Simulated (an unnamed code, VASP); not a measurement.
MgZn3O4: VASP beside the unnamed code

```
Mg Zn O
1.0
     4.61300    0.00000    0.00000
     0.00000    4.61300    0.00000
     0.00000    0.00000    4.61300
Mg Zn O
1 3 4
Cartesian
  2.3065 2.3065 2.3065
  2.3065 0.0000 0.0000
  0.0000 0.0000 2.3065
  0.0000 2.3065 0.0000
  1.1610 3.4520 1.1610
  1.1610 1.1610 3.4520
  3.4520 3.4520 3.4520
  3.4520 1.1610 1.1610
```

Alike in both runs: functional PBE; k mesh 6 × 6 × 6; occupations gaussian, width 0.02 eV; no spin polarisation.

The unnamed code relaxed the structure, and its values are those at the end. VASP's run is a single point on that final structure, the one shown.

```csv
,VASP,unnamed code
version,VASP 6.6.1,unnamed code
potentials or method,"VASP PAW PBE potentials, release 64 (Mg_sv, Zn, O), cutoff 750 eV","scalar-relativistic, plane waves, PAW"
valence electrons in the cell,70,70
```

```tsv
	VASP	unnamed code	unnamed code less VASP
gap on the k mesh at the Fermi level (eV)	1.28	1.29	+0.009
least direct gap on the mesh (eV)	1.28	1.29	+0.009
pressure (GPa)	0.5	0.0	-0.47
rms of the force components (eV/Å)	0.011	0.001	-0.0104
```

Cost of the runs:

|  | VASP | unnamed code |
| --- | --- | --- |
| wall time | not given | 69 s |
| run on | 1 core | 1 thread |
| processor | Intel Xeon Platinum 8488C (Sapphire Rapids) | Intel Xeon at 2.5 GHz (Skylake/Cascade Lake) |
| launch command | `mpirun -np 1 vasp_std > vasp.out` | `dft run input.yaml --threads 1 --pin off --max-ram 2560MiB --backend cpu --events-out ev --progress --plain --runs-dir out` |

Each time is that of a single run on a shared host, so it is rough. The unnamed code's time covers its whole relaxation, of 4 steps. The unnamed code was a development build. These times show the scale of the cost.
